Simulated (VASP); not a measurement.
Set up this calculation in VASP 6.6.1, as the native input.

| Item | Value |
| --- | --- |
| Task | density of states |
| Functional | PBE |
| Potentials or basis | VASP PAW PBE potentials, release 64 (Ag) |
| Cutoff | 520 eV |
| k mesh | 12 × 12 × 1 |
| Occupations | fermi-dirac, width 0.1 eV |
| Spin | no spin polarisation |
| Dipole correction | yes |
| k mesh for the DOS | 18 × 18 × 1 |
| Occupations for the DOS | tetrahedron |
| Further INCAR settings | ALGO = Normal; EDIFF = 1e-07 |

Slab: Ag, a slab with vacuum.

```
Ag
1.0
     2.93306    0.00000    0.00000
     0.00000    2.93306    0.00000
     0.00000    0.00000   26.37000
Ag
6
Direct
  0.25000 0.25000 0.30338
  0.75000 0.75000 0.38203
  0.25000 0.25000 0.46068
  0.75000 0.75000 0.53932
  0.25000 0.25000 0.61797
  0.75000 0.75000 0.69662
```

These files were run (other wordings do the same):

POSCAR

```
Ag
1.0
    2.9330648187      0.0000000000      0.0000000000
    0.0000000000      2.9330648187      0.0000000000
    0.0000000000      0.0000000000     26.3700000000
Ag
6
Direct
    0.2500000000      0.2500000000      0.3033759933
    0.7500000000      0.7500000000      0.3820255960
    0.2500000000      0.2500000000      0.4606751987
    0.7500000000      0.7500000000      0.5393248013
    0.2500000000      0.2500000000      0.6179744040
    0.7500000000      0.7500000000      0.6966240067
```

INCAR.step1

```
SYSTEM = Ag
PREC = Accurate
ENCUT = 520
EDIFF = 1E-7
ISMEAR = -1
SIGMA = 0.1
LREAL = .False.
LASPH = .True.
NELM = 60
ALGO = Normal
ISIF = 2
LWAVE = .False.
LCHARG = .True.
LMAXMIX = 4
LDIPOL = .True.
IDIPOL = 3
DIPOL = 0.5 0.5 0.500
GGA = PE
NBANDS = 42
```

KPOINTS.step1

```
regular mesh
0
Gamma
  12 12 1
  0 0 0
```

INCAR.step2

```
SYSTEM = Ag
PREC = Accurate
ENCUT = 520
EDIFF = 1E-7
ISMEAR = -5
SIGMA = 0.1
LREAL = .False.
LASPH = .True.
NELM = 60
ALGO = Normal
ISIF = 2
LWAVE = .False.
LCHARG = .False.
LMAXMIX = 4
LDIPOL = .True.
IDIPOL = 3
DIPOL = 0.5 0.5 0.500
GGA = PE
LORBIT = 11
NEDOS = 2001
ICHARG = 11
```

KPOINTS.step2

```
regular mesh
0
Gamma
  18 18 1
  0 0 0
```

Potentials or basis: VASP PAW PBE potentials, release 64 (Ag).

The run is started by

```sh
$ cat potpaw_PBE.64/Ag/POTCAR > POTCAR
$ cp INCAR.step1 INCAR
$ cp KPOINTS.step1 KPOINTS
$ mpirun -np 1 vasp_std > vasp.out
$ cp INCAR.step2 INCAR
$ cp KPOINTS.step2 KPOINTS
$ mpirun -np 1 vasp_std > vasp.out
```

Results of the run:

```json
{"Valence electrons inside the program's atomic spheres": "Ag 9.78, 9.83, 9.84"}
```

It took 9.2 min on 1 thread of Oxide Virtual Turin-like Processor (shared host), peak memory 0.48 GiB.
